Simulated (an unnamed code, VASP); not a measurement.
# One calculation of Y3NbN4, two programs

```xyz
8
Lattice="6.9711 0.0000 0.0000 -3.4855 6.0371 0.0000 0.0000 0.0000 5.1219" Properties=species:S:1:pos:R:3 pbc="T T T"
Y     3.4855    0.0000    3.3422
Y    -1.7428    3.0186    3.3422
Y     1.7428    3.0186    3.3422
Nb    0.0000    0.0000    2.8961
N     0.0000    4.0248    4.1245
N     3.4855    2.0124    4.1245
N     0.0000    0.0000    6.0590
N     0.0000    0.0000    4.8501
```

Alike in both runs: functional PBE; k mesh 6 × 6 × 4; occupations gaussian, width 0.1 eV; no spin polarisation.

The unnamed code relaxed the structure, and its values are those at the end. VASP's run is a single point on that final structure, the one shown.

```csv
,VASP,unnamed code
version,VASP 6.6.1,unnamed code
potentials or method,"VASP PAW PBE potentials, release 64 (Y_sv, Nb_sv, N)","scalar-relativistic, plane waves, PAW"
plane-wave cutoff (eV),520,420
valence electrons in the cell,66,66
```

|  | VASP | unnamed code | unnamed code less VASP |
| --- | --- | --- | --- |
| gap on the k mesh at the Fermi level (eV) | none | none | - |
| pressure (GPa) | 0.1 | 0.1 | +0.03 |
| rms of the force components (eV/Å) | 0.095 | 0.003 | -0.0918 |

A gap of «none» marks a metal or a gap that the smearing closes.

Noted on VASP's run: the standard files for N, O and F lose accuracy on very short bonds.

Cost of the runs:

- unnamed code: 177 s of wall time on 1 thread of an Intel Xeon Platinum 8581C (Emerald Rapids), started by `dft run input.yaml --threads 1 --pin off --max-ram 2560MiB --backend cpu --events-out ev --progress --plain --runs-dir out`.

Each run was timed once on a shared host, so it is rough. The unnamed code's time covers its whole relaxation, of 19 steps. The unnamed code was a development build. These times show the scale of the cost.
